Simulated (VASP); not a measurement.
# Ag (R-3m) in VASP: a series of runs

Runs on Ag. Level: LDA. Tasks: electric field gradients.

Everything below comes from runs of VASP 6.6.1. Logs are shortened: lines on timing, memory, paths and dates and some standing lists are left out, and cuts for length are marked.

### Step 1. The cell of the first run

The structure is trigonal, space group R-3m (No. 166). Conventional cell: a = 2.875 Å, b = 2.875 Å, c = 7.148 Å, α = 90.00°, β = 90.00°, γ = 120.00°. Ag (site symmetry -3m) has 12 Ag at 2.87 to 2.90 Å within 3.8 Å.

### Step 2. Electric field gradients, LDA (equal xy, yz and zx shear strains of +1 %)

File INCAR:

```
SYSTEM = Ag
PREC = Accurate ; ENCUT = 520
EDIFF = 1E-8 ; ISMEAR = -1
SIGMA = 0.05 ; LREAL = .False.
LASPH = .True. ; NELM = 80
ALGO = Normal ; ISIF = 2
LWAVE = .False. ; LCHARG = .False.
LEFG = .True. ; NBANDS = 12
```

File KPOINTS:

```
regular mesh
0
Gamma
  15 15 15
  0 0 0
```

File POSCAR:

```
Ag
1.0
    0.0204310000      2.0533155000      2.0533155000
    2.0533155000      0.0204310000      2.0533155000
    2.0533155000      2.0533155000      0.0204310000
Ag
1
Direct
    0.0000000000      0.0000000000      0.0000000000
```

Potentials or basis: VASP PAW LDA potentials, release 64 (Ag).

The run is started by

```console
$ cat potpaw_LDA.64/Ag/POTCAR > POTCAR
$ mpirun -np 1 vasp_std > vasp.out
```

OUTCAR:

```text
SYSTEM = Ag
   PREC = Accurate
   ENCUT = 520
   EDIFF = 1E-8
   ISMEAR = -1
   LREAL = .False.
   LASPH = .True.
   NELM = 80
   ISIF = 2

 ion  position               nearest neighbor table
   1  0.000  0.000  0.000-

  LATTYP: Found a trigonal (rhomboedric) cell.
 ALAT       =     2.9038985022
 COS(alpha) =     0.5099250056

  Lattice vectors:

 A1 = (   0.0204310000,   2.0533155000,   2.0533155000)
 A2 = (   2.0533155000,   0.0204310000,   2.0533155000)
 A3 = (   2.0533155000,   2.0533155000,   0.0204310000)

Analysis of symmetry for initial positions (statically):
=====================================================================
 Subroutine PRICEL returns:
 Original cell was already a primitive cell.

 Routine SETGRP: Setting up the symmetry group for a
 trigonal (rhombohedral) supercell.

 Subroutine GETGRP returns: Found 12 space group operations
 (whereof 12 operations were pure point group operations)
 out of a pool of 12 trial point group operations.

The static configuration has the point symmetry D_3d.

Analysis of symmetry for dynamics (positions and initial velocities):
=====================================================================
 Subroutine PRICEL returns:
 Original cell was already a primitive cell.

 Routine SETGRP: Setting up the symmetry group for a
 trigonal (rhombohedral) supercell.

 Subroutine GETGRP returns: Found 12 space group operations
 (whereof 12 operations were pure point group operations)
 out of a pool of 12 trial point group operations.

The dynamic configuration has the point symmetry D_3d.

 Subroutine INISYM returns: Found 12 space group operations
 (whereof 12 operations are pure point group operations),
 and found     1 'primitive' translations

----------------------------------------------------------------------------------------

                                     Primitive cell

  volume of cell :      17.0556

  direct lattice vectors                    reciprocal lattice vectors
     0.020431000  2.053315500  2.053315500    -0.247173535  0.244738327  0.244738327
     2.053315500  0.020431000  2.053315500     0.244738327 -0.247173535  0.244738327
     2.053315500  2.053315500  0.020431000     0.244738327  0.244738327 -0.247173535

  length of vectors
     2.903898502  2.903898502  2.903898502     0.425309833  0.425309833  0.425309833
[... 124 lines left out ...]

  energy without entropy =       -3.75265883  energy(sigma->0) =       -3.75420470

 E-fermi :   8.2640     XC(G=0): -12.5821

 val. band max:        8.2607523483   @ k =  -0.4667   0.2667   0.2000
 cond. band min:       8.2735281090   @ k =   0.4667   0.4667   0.2000
 fundamental gap:      0.0127757607
 Fermi energy:         8.2639950935

 k-point     1 :       0.0000    0.0000    0.0000
  band No.  band energies     occupation
      1       0.3165      2.00000
      2       3.3023      2.00000
      3       3.3955      2.00000
      4       3.3955      2.00000
      5       4.4217      2.00000
      6       4.4217      2.00000
      7      24.1508      0.00000
      8      27.3319      0.00000
      9      27.8368      0.00000
     10      27.8368      0.00000
     11      32.6311      0.00000
     12      33.4040      0.00000
[... 331 lines left out ...]
 k-point    24 :       0.2000    0.1333    0.0000
  band No.  band energies     occupation
      1       1.4582      2.00000
      2       2.9662      2.00000
      3       3.7164      2.00000
      4       3.7738      2.00000
      5       4.1675      2.00000
      6       4.6113      2.00000
      7      23.3525      0.00000
      8      24.6378      0.00000
      9      25.0778      0.00000
     10      26.8039      0.00000
     11      30.1778      0.00000
     12      33.3444      0.00000

 [... further k-points ...]

------------------------ aborting loop because EDIFF is reached ----------------------------------------

  FORCE on cell =-STRESS in cart. coord.  units (eV):
  Direction    XX          YY          ZZ          XY          YZ          ZX
  --------------------------------------------------------------------------------------
  -------------------------------------------------------------------------------------
  Total       -0.7731772     -0.7731772     -0.7731772     -0.0210398     -0.0210398     -0.0210398
  in kB      -72.6311989    -72.6311989    -72.6311989     -1.9764461     -1.9764461     -1.9764461
  external PRESSURE =     -72.6311989 kB  Pullay stress =       0.0000000 kB

 VOLUME and BASIS-vectors are now :
 -----------------------------------------------------------------------------
  energy-cutoff  :      520.00
  volume of cell :       17.06
      direct lattice vectors                 reciprocal lattice vectors
     0.020431000  2.053315500  2.053315500    -0.247173535  0.244738327  0.244738327
     2.053315500  0.020431000  2.053315500     0.244738327 -0.247173535  0.244738327
     2.053315500  2.053315500  0.020431000     0.244738327  0.244738327 -0.247173535

 POSITION                                       TOTAL-FORCE (eV/Angst)
 -----------------------------------------------------------------------------------
      0.00000      0.00000      0.00000         0.000000     -0.000000      0.000000
 -----------------------------------------------------------------------------------
    total drift:                               -0.000000     -0.000000     -0.000000

  FREE ENERGIE OF THE ION-ELECTRON SYSTEM (eV)
  ---------------------------------------------------
  free  energy   TOTEN  =        -3.7557505788 eV

  energy  without entropy=       -3.7526588279  energy(sigma->0) =       -3.75420470

 Electric field gradients (V/A^2)
---------------------------------------------------------------------
 ion       V_xx      V_yy      V_zz      V_xy      V_xz      V_yz
---------------------------------------------------------------------
   1      -0.000    -0.000     0.000     0.160     0.160     0.160
---------------------------------------------------------------------

 Electric field gradients after diagonalization (V/A^2)
 (convention: |V_zz| > |V_xx| > |V_yy|)
----------------------------------------------------------------------
 ion       V_xx      V_yy      V_zz     asymmetry (V_yy - V_xx)/ V_zz
----------------------------------------------------------------------
   1      -0.160    -0.160     0.320       0.000
----------------------------------------------------------------------

           NMR quadrupolar parameters

 Cq : quadrupolar parameter    Cq=e*Q*V_zz/h
 eta: asymmetry parameters     (V_yy - V_xx)/ V_zz
 Q  : nuclear electric quadrupole moment in mb (millibarn)
----------------------------------------------------------------------
 ion       Cq(MHz)       eta       Q (mb)
----------------------------------------------------------------------
   1       0.001       0.000       1.000
----------------------------------------------------------------------
```

Wall time 42 s (1 thread of Intel Xeon Platinum 8259CL at 2.50GHz (Skylake/Cascade Lake), shared host); peak memory 0.18 GiB.

Results:

```yaml
Free_energy: -3.7558 eV
Pressure: -7.3 GPa
Band_gap_on_the_k_mesh: zero (an odd number of electrons rules out a gap without spin polarisation)
Largest_electric_field_gradient_by_atom: Ag +0.3 V/Å²
```

Stress tensor (GPa, compression positive):
```
-7.26 -0.20 -0.20
-0.20 -7.26 -0.20
-0.20 -0.20 -7.26
```

Electric field gradients, principal values (V/Å²):
```tsv
atom	least	middle	greatest (by size)
1 Ag	-0.160	-0.160	0.320
```

Caveat: the cell differs from its parent crystal (equal xy, yz and zx shear strains of +1 %); the cell stands under tension; without QUAD_EFG the Cq values of the log hold for a quadrupole moment of 1 mb, not for the nuclei.

### Step 3. Electric field gradients, LDA (equal xy, yz and zx shear strains of +3 %)

File INCAR:

```
SYSTEM = Ag
PREC = Accurate
ENCUT = 520
EDIFF = 1E-8
ISMEAR = -1
SIGMA = 0.05
LREAL = .False.
LASPH = .True.
NELM = 80
ALGO = Normal
ISIF = 2
LWAVE = .False.
LCHARG = .False.
GGA = CA
LEFG = .True.
NBANDS = 12
```

File KPOINTS:

```
Automatic mesh
0
Gamma
  15 15 15
  0 0 0
```

File POSCAR:

```
Ag
1.0
    0.0612930000      2.0737465000      2.0737465000
    2.0737465000      0.0612930000      2.0737465000
    2.0737465000      2.0737465000      0.0612930000
Ag
1
Direct
    0.0000000000      0.0000000000      0.0000000000
```

Potentials or basis: VASP PAW LDA potentials, release 64 (Ag).

The run is started by

```console
$ cat potpaw_LDA.64/Ag/POTCAR > POTCAR
$ mpirun -np 1 vasp_std > vasp.out
```

OUTCAR:

```text
SYSTEM = Ag
   PREC = Accurate
   ENCUT = 520
   EDIFF = 1E-8
   ISMEAR = -1
   LREAL = .False.
   LASPH = .True.
   NELM = 80
   ISIF = 2
   GGA = CA

 ion  position               nearest neighbor table
   1  0.000  0.000  0.000-

  LATTYP: Found a trigonal (rhomboedric) cell.
 ALAT       =     2.9333608582
 COS(alpha) =     0.5293254421

  Lattice vectors:

 A1 = (   0.0612930000,   2.0737465000,   2.0737465000)
 A2 = (   2.0737465000,   0.0612930000,   2.0737465000)
 A3 = (   2.0737465000,   2.0737465000,   0.0612930000)

Analysis of symmetry for initial positions (statically):
=====================================================================
 Subroutine PRICEL returns:
 Original cell was already a primitive cell.

 Routine SETGRP: Setting up the symmetry group for a
 trigonal (rhombohedral) supercell.

 Subroutine GETGRP returns: Found 12 space group operations
[... 541 lines left out ...]

 VOLUME and BASIS-vectors are now :
 -----------------------------------------------------------------------------
  energy-cutoff  :      520.00
  volume of cell :       17.05
      direct lattice vectors                 reciprocal lattice vectors
     0.061293000  2.073746500  2.073746500    -0.252071192  0.244834699  0.244834699
     2.073746500  0.061293000  2.073746500     0.244834699 -0.252071192  0.244834699
     2.073746500  2.073746500  0.061293000     0.244834699  0.244834699 -0.252071192

 POSITION                                       TOTAL-FORCE (eV/Angst)
 -----------------------------------------------------------------------------------
      0.00000      0.00000      0.00000         0.000000      0.000000      0.000000
 -----------------------------------------------------------------------------------
    total drift:                               -0.000000      0.000000     -0.000000

  FREE ENERGIE OF THE ION-ELECTRON SYSTEM (eV)
  ---------------------------------------------------
  free  energy   TOTEN  =        -3.7525809575 eV

  energy  without entropy=       -3.7499328747  energy(sigma->0) =       -3.75125692

 Electric field gradients (V/A^2)
---------------------------------------------------------------------
 ion       V_xx      V_yy      V_zz      V_xy      V_xz      V_yz
---------------------------------------------------------------------
   1       0.000    -0.000    -0.000     2.499     2.499     2.499
---------------------------------------------------------------------

 Electric field gradients after diagonalization (V/A^2)
 (convention: |V_zz| > |V_xx| > |V_yy|)
----------------------------------------------------------------------
 ion       V_xx      V_yy      V_zz     asymmetry (V_yy - V_xx)/ V_zz
----------------------------------------------------------------------
   1      -2.499    -2.499     4.997       0.000
----------------------------------------------------------------------

           NMR quadrupolar parameters

 Cq : quadrupolar parameter    Cq=e*Q*V_zz/h
 eta: asymmetry parameters     (V_yy - V_xx)/ V_zz
 Q  : nuclear electric quadrupole moment in mb (millibarn)
----------------------------------------------------------------------
 ion       Cq(MHz)       eta       Q (mb)
----------------------------------------------------------------------
   1       0.012       0.000       1.000
----------------------------------------------------------------------
```

stdout:

```text
POSCAR found type information on POSCAR Ag
 POSCAR found :  1 types and       1 ions
 scaLAPACK will be used
 LDA part: xc-table for (Slater(with rela. corr.)+CA(PZ))
 , standard interpolation
 POSCAR, INCAR and KPOINTS ok, starting setup
 FFT: planning ... GRIDC
 FFT: planning ... GRID_SOFT
 FFT: planning ... GRID
 WAVECAR not read
 entering main loop
ion   1
```

Wall time 43 s (1 thread of Intel Xeon Platinum 8259CL at 2.50GHz (Skylake/Cascade Lake), shared host); peak memory 0.18 GiB.

Results:

```yaml
Free_energy: -3.7526 eV
Pressure: -6.9 GPa
Band_gap_on_the_k_mesh: zero (an odd number of electrons rules out a gap without spin polarisation)
Largest_electric_field_gradient_by_atom: Ag +5.0 V/Å²
```

Electric field gradients, principal values (V/Å²):
```tsv
atom	least	middle	greatest (by size)
1 Ag	-2.499	-2.499	4.997
```

Caveat: the cell differs from its parent crystal (equal xy, yz and zx shear strains of +3 %); the cell stands under tension; without QUAD_EFG the Cq values of the log hold for a quadrupole moment of 1 mb, not for the nuclei.

The gap in the log of VASP goes by the Fermi energy; the results here count the filled bands.